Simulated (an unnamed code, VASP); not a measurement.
# One calculation of SiB2, two programs

```
Si B
1.0
     2.95768    0.00000    0.00000
     0.00000    4.76682    0.00000
     0.00000    0.00000    3.73651
Si B
2 4
Direct
  0.50000 0.50000 0.13211
  0.00000 0.00000 0.86789
  0.50000 0.69716 0.61476
  0.50000 0.30284 0.61476
  0.00000 0.19716 0.38524
  0.00000 0.80284 0.38524
```

Alike in both runs: functional PBE; k mesh 10 × 6 × 8; occupations gaussian, width 0.1 eV; no spin polarisation.

The unnamed code relaxed the structure, and its values are those at the end. VASP's run is a single point on that final structure, the one shown.

|  | VASP | unnamed code |
| --- | --- | --- |
| version | VASP 6.6.1 | unnamed code |
| potentials or method | VASP PAW PBE potentials, release 64 (Si, B) | scalar-relativistic, plane waves, PAW |
| plane-wave cutoff (eV) | 520 | 420 |
| valence electrons in the cell | 20 | 20 |

|  | VASP | unnamed code | unnamed code less VASP |
| --- | --- | --- | --- |
| gap on the k mesh at the Fermi level (eV) | none | none | - |
| pressure (GPa) | -0.1 | 0.0 | +0.06 |

A gap of «none» marks a metal or a gap that the smearing closes.

Time and hardware:

- unnamed code: 102 s of wall time on 1 thread of an Intel Xeon at 2.5 GHz (Skylake/Cascade Lake), started by `dft run input.yaml --threads 1 --pin off --max-ram 2560MiB --backend cpu --events-out ev --progress --plain --runs-dir out`.

Each run was timed once on a shared host, so it is rough. The unnamed code's time covers its whole relaxation, of 9 steps. The unnamed code was a development build.
